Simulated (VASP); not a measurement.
Ge: single point with PBE

Ge:

```
Ge
1.0
     0.00000    2.26632    2.26471
     1.88593    0.00000    2.26471
     1.88593    2.26632    0.00000
Ge
1
Cartesian
  1.8859 2.2663 2.2647
```

The cell was generated, and may not be a known phase.

| Item | Value |
| --- | --- |
| Program | VASP 6.6.1 |
| Task | single point |
| Functional | PBE |
| Potentials or basis | VASP PAW PBE potentials, release 64 (Ge_d) |
| Cutoff | 500 eV |
| k mesh | 22 × 22 × 22 |
| Occupations | gaussian, width 0.1 eV |
| Spin | no spin polarisation |

```json
{"Pressure": "-0.2 GPa", "Band gap on the k mesh": "zero (bands 7 and 8 overlap by 11.34 eV)"}
```

Levels at points of the mesh, in eV from the Fermi level:
```csv
k point,band 3,band 4,band 5,band 6,band 7,band 8,band 9,band 10,band 11,band 12
"(0.00, 0.00, 0.00)",-24.76,-24.73,-24.69,-12.99,8.58,8.87,8.87,13.86,13.87,15.18
"(0.50, 0.00, 0.00)",-24.73,-24.69,-24.66,-7.77,-5.35,5.17,7.36,10.40,10.81,15.55
"(0.50, 0.50, 0.00)",-24.70,-24.68,-24.65,-6.62,-4.78,3.09,4.50,7.64,7.79,22.79
"(0.50, 0.00, 0.50)",-24.70,-24.68,-24.65,-6.64,-4.78,3.10,4.51,7.66,7.80,22.81
"(0.00, 0.50, 0.50)",-24.68,-24.66,-24.66,-3.65,-2.55,0.83,0.84,4.55,5.34,26.57
```

It took 2.7 min on 1 thread of Intel Xeon 8481C, with other jobs on the host, peak memory 0.43 GiB.
